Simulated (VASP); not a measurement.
## BeS: G0W0 quasiparticle levels with PBE

Crystal: BeS.

```
CELL_PARAMETERS angstrom
0.00000 2.43431 2.43431
2.43431 0.00000 2.43431
2.43431 2.43431 0.00000
ATOMIC_POSITIONS crystal
Be 0.00000 0.00000 0.00000
S 0.25000 0.25000 0.25000
```

```
Program                         : VASP 6.6.1
Task                            : G0W0 quasiparticle levels
Functional                      : PBE
Potentials or basis             : VASP PAW PBE potentials, release 64 (Be_GW, S_GW)
Cutoff                          : 500 eV
k mesh                          : 4 × 4 × 4
Occupations                     : gaussian, width 0.01 eV
Spin                            : no spin polarisation
Dipole correction               : no
GW scheme                       : G0W0
GW iterations                   : 1
Cutoff of the response function : 100
Frequency points                : 48
Empty bands                     : 75
Further INCAR settings          : ALGO = EVGW0; EDIFF = 1e-08; NBANDS = 79
```

```
Quasiparticle gap                                   : 4.28 eV
Least direct quasiparticle gap                      : 7.10 eV
Band gap of the starting levels on the mesh         : 3.12 eV
Least direct gap of the starting levels on the mesh : 5.64 eV
```

Wall time 50 s on 1 thread of Intel(R) Xeon(R) Platinum 8488C (Sapphire Rapids), with other jobs on the host, peak memory 0.25 GiB.

Caveat: the k points lie up to 0.56 Å⁻¹ apart; bands, screening cutoff and mesh are small and nothing is extrapolated, so the quasiparticle values aren't converged.
